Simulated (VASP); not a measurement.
Runs of VASP 6.6.1 on ScAlN2. The structure is trigonal, space group P3m1 (No. 156). Conventional cell: a = 3.322 Å, b = 3.322 Å, c = 5.167 Å, α = 90.00°, β = 90.00°, γ = 120.00°. Within 2.5 Å of Al (site symmetry 3m) lie 4 N at 1.88 to 1.98 Å. Sc (site symmetry 3m) has 4 N at 2.02 to 2.16 Å within 2.7 Å. Within 2.5 Å of N (site symmetry 3m) lie 1 Al at 1.88 Å and 3 Sc at 2.02 Å. Within 2.6 Å of N (site symmetry 3m) lie 3 Al at 1.98 Å and 1 Sc at 2.16 Å. 

| level | potentials or basis | k mesh | cutoff (eV) | grid for exact exchange (PRECFOCK) | share of exact exchange | screening parameter | gap on the mesh (eV) | pressure (GPa) | largest force (eV/Å) |
| --- | --- | --- | --- | --- | --- | --- | --- | --- | --- |
| LDA | VASP PAW LDA potentials, release 64 (Al, Sc_sv, N) | 3 × 3 × 2 | 600 | - | - | - | 3.05 | (b) | 0.18 |
| PBE | VASP PAW PBE potentials, release 64 (Al, Sc_sv, N) | 6 × 6 × 2 | 600 | - | - | - | 3.19 | 3.2 | 0.15 |
| PBE | VASP PAW PBE potentials, release 64 (Al, Sc_sv, N) | 9 × 9 × 4 | 600 | - | - | - | 3.20 | 3.0 | 0.13 |
| HSE06 | VASP PAW PBE potentials, release 64 (Al, Sc_sv, N) | 6 × 6 × 2 | 520 | Normal | 0.25 | 0.2079 1/Å | (a) | 0.0 | 0.05 |
| PBEsol | VASP PAW PBE potentials, release 64 (Al, Sc_sv, N) | 6 × 6 × 2 | 600 | - | - | - | 3.13 | -0.8 | 0.15 |
| r2SCAN | VASP PAW PBE potentials, release 64 (Al, Sc_sv, N) | 6 × 6 × 2 | 660 | - | - | - | 3.59 | 0.9 | 0.15 |
| LDA | VASP PAW LDA potentials, release 64 (Al, Sc_sv, N) | 6 × 6 × 2 | 600 | - | - | - | 3.07 | -4.7 | 0.10 |
| PBE | VASP PAW PBE potentials, release 64 (Al, Sc_sv, N) | 6 × 6 × 4 | 600 | - | - | - | 3.20 | 3.0 | 0.13 |

Alike in all rows: task single point; no spin polarisation; cell as given; smearing gaussian 0.01 eV.

Q: Estimate the missing entries.

A: (a) 4.47; (b) -4.4.

Caveats: some runs use coarse meshes; the PAW data sets were made with another functional, which shifts forces and pressure a little (at least some runs); an odd mesh through Γ misses points on the zone boundary, where band edges can lie (at least some runs); the cell stands under pressure (at least some runs).

Wall times with 4 atoms in the input: LDA single point (2 runs), 6.8 to 13 s each; PBEsol single point, 14 s; PBE single point (3 runs), 16 to 41 s each; r2SCAN single point, 68 s; HSE06 single point, 17 min. They ran on one MPI rank of AMD EPYC 7R13 (Zen 3). Launch command: `mpirun -np 1 vasp_std > vasp.out`. Each time covers all that its run computed. The hosts were shared with other jobs.
